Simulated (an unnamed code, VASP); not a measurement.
# One calculation of CdBiO4, two programs

```
Cd Bi O
1.0
     0.00000    3.35809    3.35809
     3.35809    0.00000    3.35809
     3.35809    3.35809    0.00000
Cd Bi O
1 1 4
Direct
  0.75000 0.75000 0.75000
  0.00000 0.00000 0.00000
  0.37559 0.87322 0.37559
  0.37559 0.37559 0.87322
  0.87322 0.37559 0.37559
  0.37559 0.37559 0.37559
```

Change from the starting cell: species swapped into the GdInNi4 type (F-43m, No. 216).

Alike in both runs: task relaxation of cell and atoms; functional PBE; k mesh 10 × 10 × 10; occupations gaussian, width 0.1 eV; no spin polarisation.

|  | VASP | unnamed code |
| --- | --- | --- |
| version | VASP 6.6.1 | unnamed code |
| potentials or method | VASP PAW PBE potentials, release 64 (Cd, Bi_d, O) | scalar-relativistic, plane waves, PAW |
| plane-wave cutoff (eV) | 600 | 420 |
| valence electrons in the cell | 51 | 59 |

VASP gave:

* gap on the k mesh at the Fermi level, each at its own relaxed structure (eV): none
* relaxed volume (Å³/atom): 12.63
* relaxed length of the cell vector where the two differ most in proportion (Å): 4.750

Task: Estimate the unnamed code's values.

Result: gap on the k mesh at the Fermi level, each at its own relaxed structure (eV): none; relaxed volume (Å³/atom): 12.62; relaxed length of the cell vector where the two differ most in proportion (Å): 4.748.

A gap of «none» marks a metal or a gap that the smearing closes. VASP's potentials hold 51 valence electrons a cell and the unnamed code's 59, so a difference there can come from the potentials and not from the codes.

Neither program's run includes spin-orbit coupling.

Cost of the runs:

|  | VASP | unnamed code |
| --- | --- | --- |
| wall time | not given | 44 s |
| run on | 1 core | 1 thread |
| processor | Intel Xeon 6975P-C (Granite Rapids) | Arm Neoverse V2 |
| launch command | `mpirun -np 1 vasp_std > vasp.out` | `dft run input.yaml --threads 1 --pin off --max-ram 2560MiB --backend cpu --events-out ev --progress --plain --runs-dir out` |

Each time is that of a single run on a shared host, so it is rough. The unnamed code's time covers its whole relaxation, of 3 steps. The unnamed code was a development build. These times show the scale of the cost.
